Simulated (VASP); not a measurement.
# SnO (P4/nmm) in VASP: further runs

Runs on SnO. Level: r2SCAN+D4. Tasks: single point.

Everything below comes from runs of VASP 6.6.1. Logs are shortened: lines on timing, memory, paths and dates and some standing lists are left out, and cuts for length are marked.

**1. The cell of the first run**

It takes space group P4/nmm (No. 129, tetragonal). Conventional cell: a = 3.736 Å, b = 3.736 Å, c = 4.787 Å, α = 90.00°, β = 90.00°, γ = 90.00°. Sn (site symmetry 4mm) has 4 O at 2.18 Å within 2.9 Å. O (site symmetry -4m2) has 4 Sn at 2.18 Å and 4 O at 2.64 Å within 2.9 Å.

**2. Single point, r2SCAN+D4**

File POSCAR:

```
SnO
1.0
    3.7358428604      0.0000000000      0.0000000000
    0.0000000000      3.7358428604      0.0000000000
    0.0000000000      0.0000000000      4.7871523832
Sn O
2 2
Direct
    0.5000000000      0.0000000000      0.7646261400
    0.0000000000      0.5000000000      0.2353738600
    0.0000000000      0.0000000000      0.0000000000
    0.5000000000      0.5000000000      0.0000000000
```

File INCAR.step1:

```
SYSTEM = SnO
ALGO = Normal
EDIFF = 1E-4
ENCUT = 520
GGA = PE
ISMEAR = -1
LASPH = .True.
LCHARG = .False.
LREAL = .False.
LWAVE = .True.
NBANDS = 28
NELM = 100
PREC = Accurate
SIGMA = 0.05
```

File INCAR.step2:

```
SYSTEM = SnO
ALGO = Normal
EDIFF = 1E-6
ENCUT = 520
ISIF = 2
ISMEAR = -1
ISTART = 1
IVDW = 13
LASPH = .True.
LCHARG = .True.
LELF = .True.
LMIXTAU = .True.
LREAL = .False.
LVHAR = .True.
LWAVE = .False.
METAGGA = R2SCAN
NBANDS = 28
NELM = 100
PREC = Accurate
SIGMA = 0.05
VDW_A1 = 0.51559235
VDW_A2 = 5.77342911
VDW_S6 = 1.0
VDW_S8 = 0.6018749
```

File KPOINTS:

```
k-points
0
Gamma
  7 7 6
  0 0 0
```

Potentials or basis: VASP PAW PBE potentials, release 64 (Sn_d, O).

Started as:

```console
cat potpaw_PBE.64/Sn_d/POTCAR potpaw_PBE.64/O/POTCAR > POTCAR
cp INCAR.step1 INCAR
mpirun -np 1 vasp_std > vasp.out
cp INCAR.step2 INCAR
mpirun -np 1 vasp_std > vasp.out
```

OUTCAR:

```text
SYSTEM = SnO
   EDIFF = 1E-6
   ENCUT = 520
   ISIF = 2
   ISMEAR = -1
   ISTART = 1
   IVDW = 13
   LASPH = .True.
   LREAL = .False.
   METAGGA = R2SCAN
   NELM = 100
   PREC = Accurate

 ion  position               nearest neighbor table
   1  0.500  0.000  0.765-   3 2.18   4 2.18   4 2.18   3 2.18   2 3.47   2 3.47   2 3.47   2 3.47
                             2 3.66   2 3.66   2 3.66   2 3.66
   2  0.000  0.500  0.235-   3 2.18   4 2.18   3 2.18   4 2.18   1 3.47   1 3.47   1 3.47   1 3.47
                             1 3.66   1 3.66   1 3.66   1 3.66
   3  0.000  0.000  0.000-   1 2.18   2 2.18   2 2.18   1 2.18
   4  0.500  0.500  0.000-   1 2.18   2 2.18   1 2.18   2 2.18

  LATTYP: Found a simple tetragonal cell.
 ALAT       =     3.7358428604
 C/A-ratio  =     1.2814116016

  Lattice vectors:

 A1 = (   3.7358428604,   0.0000000000,   0.0000000000)
 A2 = (   0.0000000000,   3.7358428604,   0.0000000000)
 A3 = (   0.0000000000,   0.0000000000,   4.7871523832)

Analysis of symmetry for initial positions (statically):
=====================================================================
 Subroutine PRICEL returns:
 Original cell was already a primitive cell.

 Routine SETGRP: Setting up the symmetry group for a
 simple tetragonal supercell.

 Subroutine GETGRP returns: Found 16 space group operations
 (whereof  8 operations were pure point group operations)
 out of a pool of 16 trial point group operations.

The static configuration has the point symmetry D_2d.
 The point group associated with its full space group is D_4h.

Analysis of symmetry for dynamics (positions and initial velocities):
=====================================================================
 Subroutine PRICEL returns:
 Original cell was already a primitive cell.

 Routine SETGRP: Setting up the symmetry group for a
 simple tetragonal supercell.

 Subroutine GETGRP returns: Found 16 space group operations
 (whereof  8 operations were pure point group operations)
 out of a pool of 16 trial point group operations.

The dynamic configuration has the point symmetry D_2d.
 The point group associated with its full space group is D_4h.

 Subroutine INISYM returns: Found 16 space group operations
 (whereof  8 operations are pure point group operations),
 and found     1 'primitive' translations

----------------------------------------------------------------------------------------

                                     Primitive cell

  volume of cell :      66.8120

  direct lattice vectors                    reciprocal lattice vectors
     3.735842860  0.000000000  0.000000000     0.267677212  0.000000000  0.000000000
     0.000000000  3.735842860  0.000000000     0.000000000  0.267677212  0.000000000
     0.000000000  0.000000000  4.787152383     0.000000000  0.000000000  0.208892452

  length of vectors
     3.735842860  3.735842860  4.787152383     0.267677212  0.267677212  0.208892452

  position of ions in fractional coordinates (direct lattice)
     0.500000000  0.000000000  0.764626140
     0.000000000  0.500000000  0.235373860
     0.000000000  0.000000000  0.000000000
     0.500000000  0.500000000  0.000000000

  ion indices of the primitive-cell ions
   primitive index   ion index
                 1           1
                 2           2
                 3           3
                 4           4

----------------------------------------------------------------------------------------

 KPOINTS: k-points

Automatic generation of k-mesh.
 Grid dimensions read from file:
 generate k-points for:    7    7    6

 Generating k-lattice:

  Cartesian coordinates                     Fractional coordinates (reciprocal lattice)
     0.038239602  0.000000000  0.000000000     0.142857143  0.000000000  0.000000000
     0.000000000  0.038239602  0.000000000     0.000000000  0.142857143  0.000000000
     0.000000000  0.000000000  0.034815409     0.000000000  0.000000000  0.166666667

  Length of vectors
     0.038239602  0.038239602  0.034815409

  Shift w.r.t. Gamma in fractional coordinates (k-lattice)
     0.000000000  0.000000000  0.000000000

 Subroutine IBZKPT returns following result:
 ===========================================

 Found     40 irreducible k-points:

 Following reciprocal coordinates:
            Coordinates               Weight
  0.000000  0.000000  0.000000      1.000000
  0.142857  0.000000  0.000000      4.000000
  0.285714  0.000000  0.000000      4.000000
  0.428571  0.000000  0.000000      4.000000
  0.142857  0.142857  0.000000      4.000000
  0.285714  0.142857  0.000000      8.000000
[... 16 lines left out ...]
  0.285714  0.000000  0.333333      8.000000
  0.428571  0.000000  0.333333      8.000000
 [... further k-points ...]
   k-points           NKPTS =     40   k-points in BZ     NKDIM =     40   number of bands    NBANDS=     28
   number of dos      NEDOS =    301   number of ions     NIONS =      4
   total plane-waves  NPLWV =  28224
   dimension x,y,z NGX =    28 NGY =   28 NGZ =   36
   dimension x,y,z NGXF=    56 NGYF=   56 NGZF=   72
   ions per type =               2   2
   NGX,Y,Z   is equivalent  to a cutoff of  12.46, 12.46, 12.50 a.u.
   NGXF,Y,Z  is equivalent  to a cutoff of  24.92, 24.92, 25.00 a.u.
 SYSTEM =  SnO
   PREC   = accura    normal or accurate (medium, high low for compatibility)
   ISTART =      1    job   : 0-new  1-cont  2-samecut
   ICHARG =      0    charge: 1-file 2-atom 10-const
   ISPIN  =      1    spin polarized calculation?
   LNONCOLLINEAR =      F non collinear calculations
   LSORBIT =      F    spin-orbit coupling
   LASPH  =      T    aspherical Exc in radial PAW
   ENCUT  =  520.0 eV  38.22 Ry    6.18 a.u.   6.95  6.95  8.90*2*pi/ulx,y,z
   NELM   =    100;   NELMIN=  2; NELMDL=  0     # of ELM steps
   EDIFF  = 0.1E-05   stopping-criterion for ELM
   LREAL  =      F    real-space projection
   EDIFFG = 0.1E-04   stopping-criterion for IOM
   NSW    =      0    number of steps for IOM
   IBRION =     -1    ionic relax: 0-MD 1-quasi-New 2-CG
   NFREE  =      0    steps in history (QN), initial steepest desc. (CG)
   ISIF   =      2    stress and relaxation
   ISYM   =      2    0-nonsym 1-usesym 2-fastsym
   POTIM  = 0.5000    time-step for ionic-motion
   TEBEG  =    0.0;   TEEND  =   0.0 temperature during run
   PSTRESS=    0.0 pullay stress
   NELECT =      40.0000    total number of electrons
   NUPDOWN=      -1.0000    fix difference up-down
   EMIN   =  10.00;   EMAX   =-10.00  energy-range for DOS
   EFERMI =   0.00;   METHOD = LEGACY
   ISMEAR =    -1;   SIGMA  =   0.05  broadening in eV -4-tet -1-fermi 0-gaus
   EFERMI_NEDOS =   21; number of points for ismear=-14 and -15
   IALGO  =     38    algorithm
   IMIX   =      4    mixing-type and parameters
     AMIX     =   0.40;   BMIX     =  1.00
     AMIX_MAG =   1.60;   BMIX_MAG =  1.00
  volume/ion in A,a.u.               =      16.70       112.72
  Fermi-wavevector in a.u.,A,eV,Ry     =   1.379781  2.607407 25.902694  1.903794
  Thomas-Fermi vector in A             =   2.504718
   LORBIT       =      0    0 simple, 1 ext, 2 COOP (PROOUT), +10 PAW based schemes
   METAGGA = R2SCAN    functional components
   LHFCALC =     F    Hartree Fock is set to
   AEXX    =    0.0000 exact exchange contribution
   IVDW    =    13    specifies the selected vdW correction
   LEPSILON=     F    determine dielectric tensor
   LRPA    =     F    only Hartree local field effects (RPA)
 non-spin polarized calculation
  energy-cutoff  :      520.00
  volume of cell :       66.81
 maximum number of plane-waves:      1822
 NGX is ok and might be reduce to    28

 number of electron      40.0000022 magnetization

 Free energy of the ion-electron system (eV)
  ---------------------------------------------------
  ext. energy  EPLUGINS =         0.00000000
  ---------------------------------------------------
  free energy    TOTEN  =       -66.80892892 eV

  energy without entropy =      -66.80831466  energy(sigma->0) =      -66.80862179

 E-fermi :   8.0862     XC(G=0): -11.1939

 val. band max:        7.9872582662   @ k =   0.0000   0.0000   0.0000
 cond. band min:       8.2260470822   @ k =   0.4286   0.4286   0.0000
 fundamental gap:      0.2387888161
 Fermi energy:         8.0862123175

 k-point     1 :       0.0000    0.0000    0.0000
  band No.  band energies     occupation
      1     -15.4085      2.00000
      2     -14.6787      2.00000
      3     -14.6724      2.00000
      4     -14.6685      2.00000
      5     -14.6685      2.00000
      6     -14.5962      2.00000
[... 20 lines left out ...]
     27      15.0287      0.00000
     28      15.5862      0.00000

 k-point     2 :       0.1429    0.0000    0.0000
  band No.  band energies     occupation
      1     -15.3981      2.00000
      2     -14.8558      2.00000
      3     -14.6636      2.00000
      4     -14.6629      2.00000
      5     -14.6622      2.00000
      6     -14.5992      2.00000
[... 20 lines left out ...]
     27      15.3301      0.00000
     28      17.1891      0.00000

 k-point     3 :       0.2857    0.0000    0.0000
  band No.  band energies     occupation
      1     -15.3693      2.00000
      2     -15.0729      2.00000
      3     -14.6491      2.00000
      4     -14.6461      2.00000
      5     -14.6340      2.00000
      6     -14.6063      2.00000
[... 20 lines left out ...]
     27      15.7533      0.00000
     28      19.3747      0.00000

 k-point     4 :       0.4286    0.0000    0.0000
  band No.  band energies     occupation
      1     -15.3178      2.00000
      2     -15.2255      2.00000
      3     -14.6308      2.00000
      4     -14.6277      2.00000
      5     -14.6217      2.00000
      6     -14.6149      2.00000
[... 578 lines left out ...]
     27      16.1732      0.00000
     28      17.4162      0.00000

 k-point    23 :       0.2857    0.0000    0.3333
  band No.  band energies     occupation
      1     -15.3671      2.00000
      2     -15.0965      2.00000
      3     -14.6542      2.00000
      4     -14.6393      2.00000
      5     -14.6286      2.00000
      6     -14.6187      2.00000
[... 20 lines left out ...]
     27      16.6729      0.00000
     28      18.9340      0.00000

 k-point    24 :       0.4286    0.0000    0.3333
  band No.  band energies     occupation
      1     -15.3263      2.00000
      2     -15.2436      2.00000
      3     -14.6546      2.00000
      4     -14.6424      2.00000
      5     -14.6201      2.00000
      6     -14.6188      2.00000
[... 20 lines left out ...]
     27      17.2715      0.00000
     28      18.1399      0.00000

 [... further k-points ...]

------------------------ aborting loop because EDIFF is reached ----------------------------------------

  DFT-D4 for vdW energy calculation

  Edisp (eV):   -0.40593

  FORCE on cell =-STRESS in cart. coord.  units (eV):
  Direction    XX          YY          ZZ          XY          YZ          ZX
  --------------------------------------------------------------------------------------
  -------------------------------------------------------------------------------------
  Total       2.83357     2.83357     2.07710     0.00000     0.00000     0.00000
  in kB      67.95017    67.95017    49.80960     0.00000     0.00000     0.00000
  external pressure =       61.90 kB  Pullay stress =        0.00 kB

 VOLUME and BASIS-vectors are now :
 -----------------------------------------------------------------------------
  energy-cutoff  :      520.00
  volume of cell :       66.81
      direct lattice vectors                 reciprocal lattice vectors
     3.735842860  0.000000000  0.000000000     0.267677212  0.000000000  0.000000000
     0.000000000  3.735842860  0.000000000     0.000000000  0.267677212  0.000000000
     0.000000000  0.000000000  4.787152383     0.000000000  0.000000000  0.208892452

 POSITION                                       TOTAL-FORCE (eV/Angst)
 -----------------------------------------------------------------------------------
      1.86792      0.00000      3.66038         0.000000      0.000000     -0.977357
      0.00000      1.86792      1.12677        -0.000000      0.000000      0.977357
      0.00000      0.00000      0.00000        -0.000000      0.000000      0.000000
      1.86792      1.86792      0.00000        -0.000000     -0.000000      0.000000
 -----------------------------------------------------------------------------------
    total drift:                                0.000000      0.000000      0.000000

  FREE ENERGIE OF THE ION-ELECTRON SYSTEM (eV)
  ---------------------------------------------------
  free  energy   TOTEN  =       -67.2148569202 eV

  energy  without entropy=      -67.2142426550  energy(sigma->0) =      -67.21454979
```

Wall time 1.8 min (1 thread of Intel Xeon 6975P-C (Granite Rapids), shared host); peak memory 0.21 GiB.

Results:

```yaml
Free_energy: -67.2149 eV
Pressure: 6.2 GPa
Largest_force: 0.977 eV/Å
Band_gap_on_the_k_mesh: 0.24 eV (least direct gap 2.33 eV)
Dispersion_energy_per_atom: -0.101 eV
```

Forces on the atoms (eV/Å):
```
Sn   0.000  0.000 -0.977
Sn   0.000  0.000  0.977
O    0.000  0.000  0.000
O    0.000  0.000  0.000
```

Caveat: the cell stands under pressure; semilocal functionals underestimate gaps, and a narrow one can read as zero; the PAW data sets were made with another functional, which shifts forces and pressure a little; spin-orbit coupling is left out, which moves the levels of the heavy elements.

**3. Single point, r2SCAN+D4**

This run uses another cell than the first one, of 17.06 Å³/atom.

File POSCAR:

```
SnO
1.0
    3.7621524798      0.0000000000      0.0000000000
    0.0000000000      3.7621524798      0.0000000000
    0.0000000000      0.0000000000      4.8208658347
Sn O
2 2
Direct
    0.5000000000      0.0000000000      0.7646261400
    0.0000000000      0.5000000000      0.2353738600
    0.0000000000      0.0000000000      0.0000000000
    0.5000000000      0.5000000000      0.0000000000
```

File INCAR.step1:

```
SYSTEM = SnO
PREC = Accurate
ENCUT = 520
ISMEAR = -1
SIGMA = 0.05
LREAL = .FALSE.
LASPH = .TRUE.
NELM = 80
NBANDS = 28
GGA = PE
ALGO = Normal
EDIFF = 1E-4
LWAVE = .TRUE.
LCHARG = .FALSE.
```

File INCAR.step2:

```
SYSTEM = SnO
PREC = Accurate
ENCUT = 520
EDIFF = 1E-6
ISMEAR = -1
SIGMA = 0.05
LREAL = .FALSE.
LASPH = .TRUE.
NELM = 80
ALGO = Normal
ISIF = 2
LWAVE = .FALSE.
LCHARG = .FALSE.
METAGGA = R2SCAN
LMIXTAU = .TRUE.
IVDW = 13
VDW_S6 = 1.0
VDW_S8 = 0.6018749
VDW_A1 = 0.51559235
VDW_A2 = 5.77342911
NBANDS = 28
ISTART = 1
```

File KPOINTS:

```
Automatic mesh
0
G
  7 7 6
  0 0 0
```

Potentials or basis: VASP PAW PBE potentials, release 64 (Sn_d, O).

Started as:

```console
cat potpaw_PBE.64/Sn_d/POTCAR potpaw_PBE.64/O/POTCAR > POTCAR
cp INCAR.step1 INCAR
mpirun -np 1 vasp_std > vasp.out
cp INCAR.step2 INCAR
mpirun -np 1 vasp_std > vasp.out
```

It took 98 s on 1 thread of Intel Xeon 6975P-C (Granite Rapids), shared host; peak memory 0.21 GiB.

Results (log left out):

```
Free energy                : -67.2599 eV
Pressure                   : 3.7 GPa
Largest force              : 0.633 eV/Å
Band gap on the k mesh     : 0.33 eV (least direct gap 2.34 eV)
Dispersion energy per atom : -0.100 eV
```

Forces on the atoms (eV/Å):
```
Sn   0.000  0.000 -0.633
Sn   0.000  0.000  0.633
O    0.000  0.000  0.000
O    0.000  0.000  0.000
```

Stress tensor (GPa, compression positive):
```
4.02 0.00 0.00
0.00 4.02 0.00
0.00 0.00 2.92
```

Levels at points of the mesh, in eV from the valence-band top:
```
           k point  band 18  band 19  band 20  band 21  band 22  band 23
(0.00, 0.00, 0.00)    -3.88    -3.88     0.00     2.42     4.45     4.91
(0.00, 0.00, 0.50)    -3.90    -3.08    -2.77     1.90     3.09     3.09
```

Caveat: the cell stands under pressure; semilocal functionals underestimate gaps, and a narrow one can read as zero; the PAW data sets were made with another functional, which shifts forces and pressure a little; spin-orbit coupling is left out, which moves the levels of the heavy elements.

(Part 1 of 2 ends here.)
